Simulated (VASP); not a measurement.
Cu3Pd: single point with LDA

Cu3Pd:

```
Cu Pd
1.0
     3.69700    0.00000    0.00000
     0.00000    3.69700    0.00000
     0.00000    0.00000    3.65900
Cu Pd
3 1
Direct
  0.01003 0.48817 0.49802
  0.49003 0.00687 0.50147
  0.49514 0.50948 0.00010
  0.00287 0.99730 0.00025
```

```json
{"Program": "VASP 6.6.1", "Task": "single point", "Functional": "LDA", "Potentials or basis": "VASP PAW LDA potentials, release 64 (Cu, Pd)", "Cutoff": "520 eV", "k mesh": "5 × 5 × 5", "Occupations": "fermi-dirac, width 0.08 eV", "Spin": "no spin polarisation", "Dipole correction": "no", "Further INCAR settings": "ALGO = Normal; EDIFF = 1e-06; NBANDS = 30"}
```

```yaml
Pressure: -8.8 GPa
Largest_force: 0.402 eV/Å
Band_gap_on_the_k_mesh: zero (an odd number of electrons rules out a gap without spin polarisation)
```

Forces in eV/Å, atoms in the order of the input:
```
Cu  -0.269  0.294  0.053
Cu   0.378 -0.119 -0.030
Cu   0.252 -0.211 -0.006
Pd  -0.361  0.036 -0.017
```

Stress tensor (GPa, compression positive):
```
-8.84 -0.30 -0.03
-0.30 -8.93  0.02
-0.03  0.02 -8.67
```

Levels at points of the mesh, in eV from the Fermi level:
```
           k point  band 17  band 18  band 19  band 20  band 21  band 22  band 23  band 24  band 25  band 26
(0.00, 0.00, 0.00)    -0.99    -0.97    -0.58    -0.53    -0.53     1.89     1.91     2.09     8.08     8.11
```

Run time: 2.9 min on 1 thread of Intel Xeon 8259CL (shared host), peak memory 0.2 GiB.

Caveat: the cell stands under tension.
